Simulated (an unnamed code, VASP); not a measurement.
**C5N in VASP and in the unnamed code**

```
C N
1.0
     3.64732    0.00000    0.00000
    -1.66588    3.93102    0.00000
     0.00000    0.00000   23.13096
C N
10 2
Direct
  0.50018 0.33339 0.17293
  0.49982 0.66661 0.17293
  0.50018 0.83339 0.22621
  0.49982 0.16661 0.22621
  0.50002 0.33532 0.27947
  0.49998 0.66468 0.27947
  0.50013 0.83665 0.33297
  0.49987 0.16335 0.33297
  0.49976 0.35443 0.38178
  0.50024 0.64557 0.38178
  0.99976 0.10443 0.49851
  0.99976 0.10443 0.54606
```

Alike in both runs: task single point; functional PBE; dispersion D3(BJ); k mesh 8 × 7 × 1; occupations gaussian, width 0.05 eV; no spin polarisation.

```csv
,VASP,unnamed code
version,VASP 6.6.1,unnamed code
potentials or method,"VASP PAW PBE potentials, release 64 (C, N)","scalar-relativistic, plane waves, PAW"
plane-wave cutoff (eV),520,420
valence electrons in the cell,50,50
```

|  | VASP | unnamed code | unnamed code less VASP |
| --- | --- | --- | --- |
| gap on the k mesh at the Fermi level (eV) | none | none | - |
| rms of the force components (eV/Å) | 1.697 | 1.629 | -0.0679 |

Atom by atom the forces differ by 0.425 eV/Å (rms over components). A gap of «none» marks a metal or a gap that the smearing closes.

Noted on VASP's run: the standard files for N, O and F lose accuracy on very short bonds.

How long it took:

- unnamed code: 25 s of wall time on 1 thread of an Intel Xeon Platinum 8488C (Sapphire Rapids), started by `dft run input.yaml --threads 1 --pin off --max-ram 3072MiB --backend cpu --events-out ev --progress --plain --runs-dir out`.

Each run was timed once on a shared host, so it is rough. A run may also have computed things that aren't shown. The unnamed code was a development build. These times show the scale of the cost.
